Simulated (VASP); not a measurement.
Here is a VASP 6.6.1 calculation.

File INCAR:

```
SYSTEM = Ge
PREC = Accurate
ENCUT = 520
EDIFF = 1E-6
ISMEAR = 0
SIGMA = 0.15
LREAL = .FALSE.
LASPH = .TRUE.
NELM = 60
ALGO = Normal
ISIF = 2
LWAVE = .FALSE.
LCHARG = .FALSE.
GGA = PS
NBANDS = 36
```

KPOINTS

```
Automatic mesh
0
G
  12 12 8
  0 0 0
```

POSCAR

```
Ge
1.0
    3.7970528728      0.0000000000      0.0000000000
   -1.8985264364      3.2883442473      0.0000000000
    0.0000000000      0.0000000000      6.7492899341
Ge
4
Direct
    0.0000000000      0.0000000000      0.0711500000
    0.0000000000      0.0000000000      0.5711500000
    0.3333333333      0.6666666667      0.8211500000
    0.6666666667      0.3333333333      0.3211500000
```

Potentials or basis: VASP PAW PBE potentials, release 64 (Ge_d).

Command:

```bash
$ cat potpaw_PBE.64/Ge_d/POTCAR > POTCAR
$ mpirun -np 1 vasp_std > vasp.out
```

What does it give for the pressure?

-5.5 GPa.

Predict the band gap on the k mesh.

zero (bands 28 and 29 overlap by 4.51 eV).

Stress tensor (GPa, compression positive):
```
-5.17  0.00  0.00
 0.00 -5.17  0.00
 0.00  0.00 -6.03
```

Caveat: the cell differs from its parent crystal (strain +0.000 along x and y, +0.080 along z); the cell stands under tension; the PAW data sets were made with another functional, which shifts forces and pressure a little.

Cost: the PBEsol single point behind this (4 atoms in its input) took 84 s on one MPI rank of Intel Xeon 6975P-C (Granite Rapids). The host was shared with other jobs.
